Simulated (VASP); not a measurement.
Input of a VASP 6.6.1 run:

The input INCAR:

```
SYSTEM = Be3Ru
ALGO = Normal ; EDIFF = 1E-7
ENCUT = 520 ; GGA = CA
ISIF = 2 ; ISMEAR = -1
LASPH = .True. ; LCHARG = .True.
LELF = .True. ; LREAL = .False.
LVHAR = .True. ; LWAVE = .False.
NBANDS = 18 ; NELM = 60
PREC = Accurate ; SIGMA = 0.05
```

Contents of KPOINTS:

```
k-points
0
Gamma
  11 11 11
  0 0 0
```

POSCAR

```
Be3Ru
1.0
   -1.5825543000      1.5825543000      3.7486461000
    1.5825543000     -1.5825543000      3.7486461000
    1.5825543000      1.5825543000     -3.7486461000
Be Ru
3 1
Direct
    0.7500000000      0.2815944925      0.5315944925
    0.2500000000      0.7500000000      0.5000000000
    0.5000000000      0.5000000000      0.0000000000
    0.0000000000      0.0000000000      0.0000000000
```

Potentials or basis: VASP PAW LDA potentials, release 64 (Be, Ru_pv).

Command:

```console
$ cat potpaw_LDA.64/Be/POTCAR potpaw_LDA.64/Ru_pv/POTCAR > POTCAR
$ mpirun -np 1 vasp_std > vasp.out
```

Task: What does it give for the pressure?

Result: -6.5 GPa.

Task: Estimate the largest force.

Result: 0.730 eV/Å.

Task: Estimate the band gap on the k mesh.

Result: Zero (bands 10 and 11 overlap by 0.23 eV).

Forces in eV/Å, atoms in the order of the input:
```
Be  -0.730  0.000 -0.026
Be   0.389  0.000  0.007
Be   0.033  0.000 -0.018
Ru   0.308  0.000  0.037
```

Caveat: the cell stands under tension.

Time and hardware: the LDA single point behind this (4 atoms in its input) needed 7.3 min on one MPI rank of virtual AMD Turin. The host was shared with other jobs.
